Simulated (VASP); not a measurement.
A run of VASP 6.6.1 is set up as follows.

The input INCAR:

```
SYSTEM = Cr
PREC     = Accurate       ! precision mode
ENCUT    = 600            ! plane-wave cutoff, eV
EDIFF    = 1E-6           ! SCF threshold, eV
ISMEAR   = -1             ! smearing method
SIGMA    = 0.1            ! smearing width, eV
LREAL    = .FALSE.        ! projectors in reciprocal space
LASPH    = .TRUE.         ! aspherical terms in the spheres
NELM     = 100            ! most SCF steps
ALGO     = Normal         ! electronic algorithm
ISIF     = 3              ! what is computed and relaxed
LWAVE    = .FALSE.        ! write WAVECAR
LCHARG   = .FALSE.        ! write CHGCAR
GGA      = PE             ! functional
IBRION   = 2              ! ionic algorithm
NSW      = 60             ! ionic steps
EDIFFG   = -0.005         ! ionic threshold
```

Contents of KPOINTS:

```
regular mesh
0
G
  17 17 9
  0 0 0
```

POSCAR

```
Cr
1.0
    2.5595002413      0.0000000000      0.0000000000
   -1.2797501206      2.2165922300      0.0000000000
    0.0000000000      0.0000000000      4.1463903909
Cr
2
Direct
    0.3333333333      0.6666666667      0.2500000000
    0.6666666667      0.3333333333      0.7500000000
```

Potentials or basis: VASP PAW PBE potentials, release 64 (Cr_pv).

Launch:

```bash
$ cat potpaw_PBE.64/Cr_pv/POTCAR > POTCAR
$ mpirun -np 1 vasp_std > vasp.out
```

Q: What does it give for the band gap on the k mesh?

A: Zero (bands 12 and 13 overlap by 1.15 eV).

Q: Estimate the relaxed volume.

A: 11.90 Å³/atom.

Q: Predict the space group after relaxing (to 0.1 Å).

A: P6_3/mmc (No. 194).

Q: Estimate the relaxed cell.

A: a = 2.487 Å, b = 2.487 Å, c = 4.443 Å, α = 90.00°, β = 90.00°, γ = 120.00°.

Final structure:
```cif
data_structure
_symmetry_space_group_name_H-M 'P 1'
_symmetry_Int_Tables_number 1
_cell_length_a 2.4874
_cell_length_b 2.4874
_cell_length_c 4.4428
_cell_angle_alpha 90.000
_cell_angle_beta 90.000
_cell_angle_gamma 120.000
_cell_volume 23.81
loop_
_atom_site_label
_atom_site_type_symbol
_atom_site_fract_x
_atom_site_fract_y
_atom_site_fract_z
_atom_site_occupancy
Cr1 Cr 0.33333 0.66667 0.25000 1
Cr2 Cr 0.66667 0.33333 0.75000 1
```

Caveat: the run has no spin polarisation. Spin polarisation is off, so any magnetic state and its effect on volume and gap are missing.

Run time: the PBE cell relaxation behind this (2 atoms in its input) took 8.6 min of wall time on one MPI rank of Intel Xeon Platinum 8259CL (Skylake/Cascade Lake). The host was shared with other jobs, which can slow a run.
